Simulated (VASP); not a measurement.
# MgBrF in VASP: single point with PBE

Aim: the single point of MgBrF with PBE.

Program: VASP 6.6.1. These are calculated values, not measurements. Logs are shortened: lines on timing, memory, paths and dates and some standing lists are left out, and cuts for length are marked.

**1. The cell of the first run**

The cell holds a slab with vacuum, 3 atoms: a = 3.405 Å, b = 3.405 Å, c = 29.374 Å, α = 90.00°, β = 90.00°, γ = 120.00°.

**2. Single point, PBE, non-collinear spin, zero start, spin-orbit coupling**

The input, INCAR:

```
SYSTEM = MgBrF
ALGO = Normal ; DIPOL = 0.5 0.5 0.306
EDIFF = 1E-6 ; ENCUT = 520
GGA = PE ; GGA_COMPAT = .False.
IDIPOL = 3 ; ISIF = 2
ISMEAR = 0 ; LASPH = .True.
LCHARG = .True. ; LDIPOL = .True.
LORBIT = 11 ; LORBMOM = .True.
LREAL = .False. ; LSORBIT = .True.
LVACPOTAV = .True. ; LVHAR = .True.
LWAVE = .False. ; MAGMOM = 0 0 0 0 0 0 0 0 0
NBANDS = 29 ; NELM = 150
PREC = Accurate ; SIGMA = 0.01
```

The input, KPOINTS:

```
k-points
0
Gamma
  12 12 1
  0 0 0
```

The input, POSCAR:

```
MgBrF
1.0
    3.4048684003      0.0000000000      0.0000000000
   -1.7024342001      2.9487025312      0.0000000000
    0.0000000000      0.0000000000     29.3741521600
Mg F Br
1 1 1
Direct
    0.3333333333      0.6666666667      0.3151533568
    0.6666666667      0.3333333333      0.3491493687
    0.6666666667      0.3333333333      0.2548727406
```

Potentials or basis: VASP PAW PBE potentials, release 64 (Mg, F, Br).

On the command line:

```
> cat potpaw_PBE.64/Mg/POTCAR potpaw_PBE.64/F/POTCAR potpaw_PBE.64/Br/POTCAR > POTCAR
> mpirun -np 1 vasp_ncl > vasp.out
```

OUTCAR:

```text
SYSTEM = MgBrF
   EDIFF = 1E-6
   ENCUT = 520
   GGA = PE
   ISIF = 2
   ISMEAR = 0
   LASPH = .True.
   LORBIT = 11
   LREAL = .False.
   LSORBIT = .True.
   NELM = 150
   PREC = Accurate

 ion  position               nearest neighbor table
   1  0.333  0.667  0.315-   2 2.20   2 2.20   2 2.20   3 2.65   3 2.65   3 2.65
   2  0.667  0.333  0.349-   1 2.20   1 2.20   1 2.20
   3  0.667  0.333  0.255-   1 2.65   1 2.65   1 2.65

  LATTYP: Found a hexagonal cell.
 ALAT       =     3.4048684003
 C/A-ratio  =     8.6271035196

  Lattice vectors:

 A1 = (   3.4048684003,   0.0000000000,   0.0000000000)
 A2 = (  -1.7024342001,   2.9487025312,   0.0000000000)
 A3 = (   0.0000000000,   0.0000000000,  29.3741521600)

Analysis of symmetry for initial positions (statically):
=====================================================================
 Subroutine PRICEL returns:
 Original cell was already a primitive cell.

 Routine SETGRP: Setting up the symmetry group for a
 hexagonal supercell.

 Subroutine GETGRP returns: Found  6 space group operations
 (whereof  6 operations were pure point group operations)
 out of a pool of 24 trial point group operations.

The static configuration has the point symmetry C_3v.

Analysis of symmetry for dynamics (positions and initial velocities):
=====================================================================
 Subroutine PRICEL returns:
 Original cell was already a primitive cell.

 Routine SETGRP: Setting up the symmetry group for a
 hexagonal supercell.

 Subroutine GETGRP returns: Found  6 space group operations
 (whereof  6 operations were pure point group operations)
 out of a pool of 24 trial point group operations.

The dynamic configuration has the point symmetry C_3v.

Analysis of structural, dynamic, and magnetic symmetry:
=====================================================================
 Subroutine PRICEL returns:
 Original cell was already a primitive cell.

 Routine SETGRP: Setting up the symmetry group for a
 hexagonal supercell.

 Subroutine GETGRP returns: Found  6 space group operations
 (whereof  6 operations were pure point group operations)
 out of a pool of 24 trial point group operations.

The overall configuration has the point symmetry C_3v.

 Subroutine INISYM returns: Found  6 space group operations
 (whereof  6 operations are pure point group operations),
 and found     1 'primitive' translations

----------------------------------------------------------------------------------------

                                     Primitive cell

  volume of cell :     294.9148

  direct lattice vectors                    reciprocal lattice vectors
     3.404868400  0.000000000  0.000000000     0.293697107  0.169566104  0.000000000
    -1.702434200  2.948702531  0.000000000     0.000000000  0.339132208  0.000000000
     0.000000000  0.000000000 29.374152160     0.000000000  0.000000000  0.034043536

  length of vectors
     3.404868400  3.404868400 29.374152160     0.339132208  0.339132208  0.034043536

  position of ions in fractional coordinates (direct lattice)
     0.333333333  0.666666667  0.315153357
     0.666666667  0.333333333  0.349149369
     0.666666667  0.333333333  0.254872741

  ion indices of the primitive-cell ions
   primitive index   ion index
                 1           1
                 2           2
                 3           3

----------------------------------------------------------------------------------------

 KPOINTS: k-points

Automatic generation of k-mesh.
 Grid dimensions read from file:
 generate k-points for:   12   12    1

 Generating k-lattice:

  Cartesian coordinates                     Fractional coordinates (reciprocal lattice)
     0.024474759  0.014130509  0.000000000     0.083333333 -0.000000000  0.000000000
     0.000000000  0.028261017  0.000000000     0.000000000  0.083333333  0.000000000
[... 103 lines left out ...]

 dipolmoment           0.000000      0.000000     -0.054269 electrons x Angstroem

 Free energy of the ion-electron system (eV)
  ---------------------------------------------------
  ext. energy  EPLUGINS =         0.00000000
  ---------------------------------------------------
  free energy    TOTEN  =       -11.20980248 eV

  energy without entropy =      -11.20980248  energy(sigma->0) =      -11.20980248

 E-fermi :  -4.0076     XC(G=0):  -2.0062

 val. band max:       -4.0789105815   @ k =   0.0000   0.0000   0.0000
 cond. band min:      -2.2886125749   @ k =   0.0000   0.0000   0.0000
 fundamental gap:      1.7902980066
 Fermi energy:        -4.0075664933

 k-point     1 :       0.0000    0.0000    0.0000
  band No.  band energies     occupation
      1     -27.8649      1.00000
      2     -27.8649      1.00000
      3     -19.0797      1.00000
      4     -19.0797      1.00000
      5      -9.9330      1.00000
      6      -9.9330      1.00000
[... 733 lines left out ...]
     27       4.0035      0.00000
     28       4.0082      0.00000

 [... further k-points ...]

 [bands above 28 left out]

------------------------ aborting loop because EDIFF is reached ----------------------------------------

  FORCE on cell =-STRESS in cart. coord.  units (eV):
  Direction    XX          YY          ZZ          XY          YZ          ZX
  --------------------------------------------------------------------------------------
  -------------------------------------------------------------------------------------
  Total        0.3872251      0.3872251      0.3800874      0.0000000      0.0000000      0.0000000
  in kB        2.1036691      2.1036691      2.0648922      0.0000000      0.0000000      0.0000000
  external PRESSURE =       2.0907435 kB  Pullay stress =       0.0000000 kB

 VOLUME and BASIS-vectors are now :
 -----------------------------------------------------------------------------
  energy-cutoff  :      520.00
  volume of cell :      294.91
      direct lattice vectors                 reciprocal lattice vectors
     3.404868400  0.000000000  0.000000000     0.293697107  0.169566104  0.000000000
    -1.702434200  2.948702531  0.000000000     0.000000000  0.339132208  0.000000000
     0.000000000  0.000000000 29.374152160     0.000000000  0.000000000  0.034043536

 POSITION                                       TOTAL-FORCE (eV/Angst)
 -----------------------------------------------------------------------------------
     -0.00000      1.96580      9.25736        -0.000000      0.000000      0.070889
      1.70243      0.98290     10.25597         0.000000     -0.000000      0.107493
      1.70243      0.98290      7.48667        -0.000000      0.000000     -0.178382
 -----------------------------------------------------------------------------------
    total drift:                               -0.000001      0.000000      0.000605

  FREE ENERGIE OF THE ION-ELECTRON SYSTEM (eV)
  ---------------------------------------------------
  free  energy   TOTEN  =       -11.2098024782 eV

  energy  without entropy=      -11.2098024782  energy(sigma->0) =      -11.20980248

 vacuum level on the upper side and lower side of the slab         0.996         1.973

 orbital moment (x)

 # of ion     p       d       tot
 ----------------------------------------
  1         0.000  -0.000  -0.000
  2        -0.000   0.000  -0.000
  3        -0.000   0.000  -0.000
 ----------------------------------------
           -0.000   0.000  -0.000

 orbital moment (y)

 # of ion     p       d       tot
 ----------------------------------------
  1         0.000  -0.000   0.000
  2        -0.000   0.000  -0.000
  3        -0.000  -0.000  -0.000
 ----------------------------------------
           -0.000  -0.000  -0.000

 orbital moment (z)

 # of ion     p       d       tot
 ----------------------------------------
  1        -0.000   0.000   0.000
  2         0.000   0.000   0.000
  3         0.000  -0.000  -0.000
 ----------------------------------------
           -0.000   0.000  -0.000

 Spin-Orbit-Coupling matrix elements

 Ion:    1  E_soc:     -0.0000812
 l=   1
     0.0000000    -0.0000123    -0.0000158
    -0.0000123     0.0000000    -0.0000123
    -0.0000158    -0.0000123     0.0000000
 l=   2
     0.0000000    -0.0000000     0.0000000    -0.0000000    -0.0000001
    -0.0000000     0.0000000    -0.0000000    -0.0000000    -0.0000000
     0.0000000    -0.0000000     0.0000000    -0.0000000     0.0000000
    -0.0000000    -0.0000000    -0.0000000     0.0000000    -0.0000000
    -0.0000001    -0.0000000     0.0000000    -0.0000000     0.0000000
 l=   3
     0.0000000     0.0000000     0.0000000     0.0000000     0.0000000     0.0000000     0.0000000
     0.0000000     0.0000000     0.0000000     0.0000000     0.0000000     0.0000000     0.0000000
     0.0000000     0.0000000     0.0000000     0.0000000     0.0000000     0.0000000     0.0000000
     0.0000000     0.0000000     0.0000000     0.0000000     0.0000000     0.0000000     0.0000000
[... 29 lines left out ...]
 l=   2
     0.0000000    -0.0000010     0.0000000    -0.0000010    -0.0000037
    -0.0000010     0.0000000     0.0000005     0.0000031    -0.0000010
     0.0000000     0.0000005     0.0000000     0.0000005     0.0000000
    -0.0000010     0.0000031     0.0000005     0.0000000    -0.0000010
    -0.0000037    -0.0000010     0.0000000    -0.0000010     0.0000000
 l=   3
     0.0000000     0.0000000     0.0000000     0.0000000     0.0000000     0.0000000     0.0000000
     0.0000000     0.0000000     0.0000000     0.0000000     0.0000000     0.0000000     0.0000000
     0.0000000     0.0000000     0.0000000     0.0000000     0.0000000     0.0000000     0.0000000
     0.0000000     0.0000000     0.0000000     0.0000000     0.0000000     0.0000000     0.0000000
     0.0000000     0.0000000     0.0000000     0.0000000     0.0000000     0.0000000     0.0000000
     0.0000000     0.0000000     0.0000000     0.0000000     0.0000000     0.0000000     0.0000000
     0.0000000     0.0000000     0.0000000     0.0000000     0.0000000     0.0000000     0.0000000

 total charge

# of ion       s       p       d       tot
------------------------------------------
    1        0.124   0.112   0.040   0.275
    2        1.735   4.348   0.000   6.083
    3        1.619   3.298   0.020   4.937
--------------------------------------------------
tot          3.478   7.757   0.060  11.295

 magnetization (x)

# of ion       s       p       d       tot
------------------------------------------
    1        0.000   0.000  -0.000  -0.000
    2        0.000   0.000   0.000   0.000
    3        0.000   0.000  -0.000   0.000
--------------------------------------------------
tot          0.000   0.000  -0.000   0.000

 magnetization (y)

# of ion       s       p       d       tot
------------------------------------------
    1        0.000   0.000   0.000   0.000
    2        0.000   0.000   0.000   0.000
    3       -0.000   0.000   0.000   0.000
--------------------------------------------------
tot         -0.000   0.000   0.000   0.000

 magnetization (z)

# of ion       s       p       d       tot
------------------------------------------
    1        0.000   0.000   0.000   0.000
    2        0.000   0.000   0.000   0.000
    3       -0.000  -0.000   0.000   0.000
--------------------------------------------------
tot         -0.000  -0.000   0.000   0.000
```

Run time: 11 min. Hardware: 1 thread of Intel Xeon 6975P-C (Granite Rapids), shared host; peak memory 1.3 GiB.

Results:

```yaml
Free_energy: -11.2098 eV
Largest_force: 0.178 eV/Å
Net_moment: 0.00 μB per cell
Valence_electrons_inside_the_program's_atomic_spheres: Mg 0.28; F 6.08; Br 4.94
```

Forces on the atoms (eV/Å):
```
Mg   0.000  0.000  0.071
F    0.000  0.000  0.107
Br   0.000  0.000 -0.178
```

Moments on the atoms (μB; x, y, z):
```
Mg  0.00 0.00 0.00
F   0.00 0.00 0.00
Br  0.00 0.00 0.00
```
